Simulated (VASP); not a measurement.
## HClF2: single point with PBE+D3(BJ)

The system is HClF2.

```xyz
4
Lattice="3.6932 0.0000 0.0000 -1.8466 3.1984 0.0000 0.0000 0.0000 6.0533" Properties=species:S:1:pos:R:3 pbc="T T T"
H     0.0000    0.0000    3.0267
Cl    0.0000    0.0000    0.0000
F     0.0000    0.0000    1.8937
F     0.0000    0.0000    4.1596
```

The cell was generated, and may not be a known phase.

```
Program                : VASP 6.6.1
Task                   : single point
Functional             : PBE
Dispersion             : D3(BJ)
Potentials or basis    : VASP PAW PBE potentials, release 64 (H, Cl, F)
Cutoff                 : 520 eV
k mesh                 : 6 × 6 × 4
Occupations            : gaussian, width 0.1 eV
Spin                   : no spin polarisation
Dipole correction      : no
Further INCAR settings : ALGO = Normal; EDIFF = 1e-06; NBANDS = 19
```

```json
{"Pressure": "-0.1 GPa", "Largest force": "0.095 eV/Å", "Band gap on the k mesh": "1.08 eV", "Dispersion energy per atom": "-0.050 eV"}
```

Forces on the atoms (eV/Å):
```
H    0.000  0.000  0.000
Cl   0.000  0.000  0.000
F    0.000  0.000 -0.095
F    0.000  0.000  0.095
```

Stress tensor (GPa, compression positive):
```
 0.02  0.00  0.00
 0.00  0.02  0.00
 0.00  0.00 -0.22
```

Levels at points of the mesh, in eV from the valence-band top:
```tsv
k point	band 9	band 10	band 11	band 12	band 13	band 14
(0.00, 0.00, 0.00)	-2.81	-0.12	-0.12	3.00	6.41	9.38
(0.50, 0.00, 0.00)	-2.88	-1.28	-0.38	3.20	9.28	10.13
(0.00, 0.00, 0.50)	-3.16	0.00	0.00	1.08	7.36	7.68
(0.50, 0.00, 0.50)	-3.10	-1.03	-0.24	1.36	9.73	10.04
```

It took 15 s on 1 thread of Intel(R) Xeon(R) 6975P-C (Granite Rapids) (shared host), peak memory 0.2 GiB.

A k mesh can miss the band edges.
